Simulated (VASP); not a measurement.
Here is a VASP 6.6.1 calculation.

Contents of POSCAR:

```
TaN
1.0
    2.7012619810      0.0000000000      0.0000000000
   -1.3506309905      2.3393614978      0.0000000000
    0.0000000000      0.0000000000      2.8846185528
Ta N
1 1
Direct
    0.3333333333      0.6666666667      0.5000000000
    0.0000000000      0.0000000000      0.0000000000
```

The input INCAR.step1:

```
SYSTEM = TaN
PREC = Accurate
ENCUT = 520
ISMEAR = 0
SIGMA = 0.15
LREAL = .False.
LASPH = .True.
NELM = 80
NBANDS = 15
GGA = PE
ALGO = Normal
EDIFF = 1E-4
LWAVE = .True.
LCHARG = .False.
```

File INCAR.step2:

```
SYSTEM = TaN
PREC = Accurate
ENCUT = 520
EDIFF = 1E-6
ISMEAR = 0
SIGMA = 0.15
LREAL = .False.
LASPH = .True.
NELM = 80
ALGO = Normal
ISIF = 2
LWAVE = .False.
LCHARG = .True.
METAGGA = R2SCAN
LMIXTAU = .True.
LELF = .True.
LVHAR = .True.
NBANDS = 15
ISTART = 1
```

Contents of KPOINTS:

```
Automatic mesh
0
Gamma
  24 24 20
  0 0 0
```

Potentials or basis: VASP PAW PBE potentials, release 64 (Ta_pv, N).

The run is started by

```bash
$ cat potpaw_PBE.64/Ta_pv/POTCAR potpaw_PBE.64/N/POTCAR > POTCAR
$ cp INCAR.step1 INCAR
$ mpirun -np 1 vasp_std > vasp.out
$ cp INCAR.step2 INCAR
$ mpirun -np 1 vasp_std > vasp.out
```

(1) Estimate the band gap on the k mesh.

(2) Estimate the pressure.

## Answers

(1) zero (bands 8 and 9 overlap by 0.50 eV).

(2) 86.6 GPa.

Caveat: the cell differs from its parent crystal (strain -0.080 along x and y, +0.000 along z); the stress differs along the axes, from 44 to 108 GPa; the PAW data sets were made with another functional, which shifts forces and pressure a little; spin-orbit coupling is left out, which moves the levels of the heavy elements.

Cost: the r2SCAN single point behind this (2 atoms in its input) took 6.2 min (wall time) on one MPI rank of AMD EPYC 9R45 (Zen 5). The host was shared with other jobs.
